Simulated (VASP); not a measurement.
# Sr2AgAuC6N6: single point with PBE

The system is Sr2AgAuC6N6.

```
CELL_PARAMETERS angstrom
0.00000 5.19950 5.19950
5.19950 0.00000 5.19950
5.19950 5.19950 0.00000
ATOMIC_POSITIONS crystal
Sr 0.25000 0.25000 0.25000
Sr 0.75000 0.75000 0.75000
Ag 0.00000 0.00000 0.00000
C 0.80556 0.19444 0.19444
C 0.19444 0.80556 0.19444
C 0.19444 0.19444 0.80556
C 0.19444 0.80556 0.80556
C 0.80556 0.19444 0.80556
C 0.80556 0.80556 0.19444
Au 0.50000 0.50000 0.50000
N 0.69305 0.30695 0.30695
N 0.30695 0.69305 0.30695
N 0.30695 0.30695 0.69305
N 0.30695 0.69305 0.69305
N 0.69305 0.30695 0.69305
N 0.69305 0.69305 0.30695
```

- Program: VASP 6.6.1
- Task: single point
- Functional: PBE
- Potentials or basis: VASP PAW PBE potentials, release 64 (Sr_sv, Ag, C, Au, N)
- Cutoff: 520 eV
- k mesh: 4 × 4 × 4
- Occupations: gaussian, width 0.1 eV
- Spin: collinear spin
- Starting moments: [0.0, 0.0, 1.0, 0.0, 0.0, 0.0, 0.0, 0.0, 0.0, 1.0, 0.0, 0.0, 0.0, 0.0, 0.0, 0.0] μB

```yaml
Pressure: 22.5 GPa
Largest_force: 2.580 eV/Å
Band_gap_on_the_k_mesh: zero (filled and empty bands overlap)
Net_moment: 0.00 μB per cell
Valence_electrons_inside_the_program's_atomic_spheres: Sr 7.83; Ag 10.62; C 2.60; Au 10.13; N 3.92
```

Forces on the atoms (eV/Å):
```
Sr   0.000  0.000  0.000
Sr   0.000  0.000  0.000
Ag   0.000  0.000  0.000
C    2.035  0.000  0.000
C    0.000  2.035  0.000
C    0.000  0.000  2.035
C   -2.035  0.000  0.000
C    0.000 -2.035  0.000
C    0.000  0.000 -2.035
Au   0.000  0.000  0.000
N   -2.580  0.000  0.000
N    0.000 -2.580  0.000
N    0.000  0.000 -2.580
N    2.580  0.000  0.000
N    0.000  2.580  0.000
N    0.000  0.000  2.580
```

Levels at points of the mesh, in eV from the Fermi level:
Spin up:
| k point | band 46 | band 47 | band 48 | band 49 | band 50 | band 51 |
| --- | --- | --- | --- | --- | --- | --- |
| (0.00, 0.00, 0.00) | -1.56 | -1.18 | -0.17 | -0.17 | 0.58 | 0.58 |
| (0.50, 0.00, 0.00) | -0.71 | -0.38 | -0.38 | 0.05 | 0.09 | 0.74 |
| (0.50, 0.50, 0.00) | -1.05 | -0.27 | 0.00 | 0.50 | 0.62 | 0.78 |
Spin down:
```tsv
k point	band 45	band 46	band 47	band 48	band 49	band 50	band 51	band 52
(0.00, 0.00, 0.00)	-1.56	-1.56	-1.18	-0.17	-0.17	0.58	0.58	0.58
(0.50, 0.00, 0.00)	-0.71	-0.71	-0.38	-0.38	0.05	0.09	0.74	0.74
(0.50, 0.50, 0.00)	-1.52	-1.05	-0.27	0.00	0.50	0.62	0.78	1.12
```

Run time: 17 min on 1 thread of Intel(R) Xeon(R) Processor (Emerald Rapids), on a shared host, peak memory 0.71 GiB.

Caveat: the cell stands under pressure; spin-orbit coupling is left out, which moves the levels of the heavy elements; forces of over 1 eV/Å act on the atoms, so gaps and moduli don't describe the material at rest.
